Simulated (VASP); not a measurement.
Set up this calculation in VASP 6.6.1, as the native input.

```yaml
Task: single point
Functional: PBE
Potentials_or_basis: VASP PAW PBE potentials, release 64 (C)
Cutoff: 520 eV
k_mesh: 2 × 2 × 1
Occupations: fermi-dirac, width 0.02 eV
Spin: no spin polarisation
Dipole_correction: no
Further_INCAR_settings: ALGO = Normal; EDIFF = 1e-06; NBANDS = 51; NELMDL = -8
```

The structure of C lies in POSCAR:

```
C
1.0
    7.3980000000      0.0000000000      0.0000000000
   -3.6990000000      6.4068560000      0.0000000000
    0.0000000000      0.0000000000     12.0000000000
C
18
Direct
   -0.0059772794     -0.0016544776      0.0813666667
    0.2170835520      0.1080249033      0.0810750000
    0.0050829095      0.3370920152      0.0870000000
    0.2205195681      0.4440399472      0.0827250000
   -0.0003855068      0.6639762155      0.0886250000
    0.2208382607      0.7742799276      0.0863333333
    0.3346013760      0.0028875317      0.0815250000
    0.5547774879      0.1129883362      0.0816833333
    0.3315126622      0.3344229994      0.0822166667
    0.5524392717      0.4425103358      0.0830416667
    0.3374561878      0.6706409509      0.0826250000
    0.5560995865      0.7763246123      0.0838750000
    0.6674294215      0.0030123980      0.0847250000
    0.8868478214      0.1110841261      0.0846916667
    0.6713119947      0.3417588908      0.0829500000
    0.8884188679      0.4411524155      0.0893500000
    0.6688567861      0.6684245752      0.0847333333
    0.8838039447      0.7717982112      0.0866000000
```

The input as run:

INCAR

```
PREC     = Accurate       # precision mode
ENCUT    = 520            # plane-wave cutoff, eV
EDIFF    = 1E-6           # SCF threshold, eV
ISMEAR   = -1             # smearing method
SIGMA    = 0.02           # smearing width, eV
LREAL    = False          # projectors in reciprocal space
LASPH    = True           # aspherical terms in the spheres
NELM     = 120            # most SCF steps
ALGO     = Normal         # electronic algorithm
ISIF     = 2              # what is computed and relaxed
LWAVE    = False          # write WAVECAR
LCHARG   = False          # write CHGCAR
GGA      = PE             # functional
NBANDS   = 51             # bands
GGA_COMPAT= False        
NELMDL   = -8
```

KPOINTS

```
Automatic mesh
0
Gamma
  2 2 1
```

Potentials or basis: VASP PAW PBE potentials, release 64 (C).

Launch:

```sh
$ cat potpaw_PBE.64/C/POTCAR > POTCAR
$ mpirun -np 1 vasp_std > vasp.out
```

Results of the run:

| Quantity | Value |
| --- | --- |
| Largest force | 2.600 eV/Å |

Caveat: the k points lie up to 0.49 Å⁻¹ apart; there is no dipole correction, which matters where the two faces differ.

It took 4.7 min on 1 thread of Intel(R) Xeon(R) Processor (Emerald Rapids), with other jobs on the host, peak memory 0.58 GiB.
